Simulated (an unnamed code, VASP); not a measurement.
In in VASP and in the unnamed code

Contents of INCAR:

```
  AGGAC = 1.0
  AGGAX = 1.0
  ALDAC = 0.0
  ALDAX = 1.0
  ALGO = Normal
  EDIFF = 1E-7
  EDIFFG = -0.01
  ENCUT = 600
  GGA = B5
  IBRION = 2
  ISIF = 3
  ISMEAR = -1
  LASPH = True
  LCHARG = False
  LREAL = False
  LWAVE = False
  NELM = 60
  NSW = 80
  PREC = Accurate
  SIGMA = 0.1
```

Contents of KPOINTS:

```
k-points
0
Gamma
  11 11 6
```

The input POSCAR:

```
In
1.0
    3.3313943041      0.0000000000      0.0000000000
   -1.6656971520      2.8850720974      0.0000000000
    0.0000000000      0.0000000000      5.4401668986
In
2
Direct
    0.3333333333      0.6666666667      0.2500000000
    0.6666666667      0.3333333333      0.7500000000
```

Input for the unnamed code:

```yaml
crystal:
  lattice:
    - [3.3313943041, 0.0, 0.0]
    - [-1.665697152, 2.8850720974, 0.0]
    - [0.0, 0.0, 5.4401668986]
  atoms:
    - { symbol: In, position: [0.3333333333, 0.6666666667, 0.25] }
    - { symbol: In, position: [0.6666666667, 0.3333333333, 0.75] }
hamiltonian:
  xc: blyp
  pseudopotentials:
    kind: paw
    paw:
      In: "pseudopotentials/In.paw"
basis:
  ecutwfc: 420
  fft_grid_basis: typed
kpoints:
  mp_grid: { grid: [11, 11, 6], shift: [0, 0, 0] }
magnetization:
  spin_polarized: false
scf:
  occupations: { method: fermi_dirac, width: 0.1 }
relax:
  max_steps: 60
  f_tol: 0.01
  cell: {}
```

Alike in both runs: task relaxation of cell and atoms; functional BLYP; k mesh 11 × 11 × 6; occupations fermi-dirac, width 0.1 eV; no spin polarisation.

|  | VASP | unnamed code |
| --- | --- | --- |
| version | VASP 6.6.1 | unnamed code |
| potentials or method | VASP PAW PBE potentials, release 64 (In_d), cutoff 600 eV | plane waves (420 eV) with PAW, scalar-relativistic |
| valence electrons in the cell | 26 | 26 |

```csv
,VASP,unnamed code,unnamed code less VASP
relaxed volume (Å³/atom),31.31,31.40,+0.086
relaxed length of the cell vector where the two differ most in proportion (Å),3.556,3.560,+0.0045
```

VASP's potentials were made for PBE, not for BLYP.

Noted on VASP's run: the volume moved by over 15 %.

Time and hardware:

- unnamed code: 15 s of wall time on 2 threads of an Intel Xeon Platinum 8259CL (Skylake/Cascade Lake).

Each time is that of a single run on a host shared with other jobs, which can slow it. The unnamed code's time covers its whole relaxation, of 7 steps. The unnamed code was a development build.
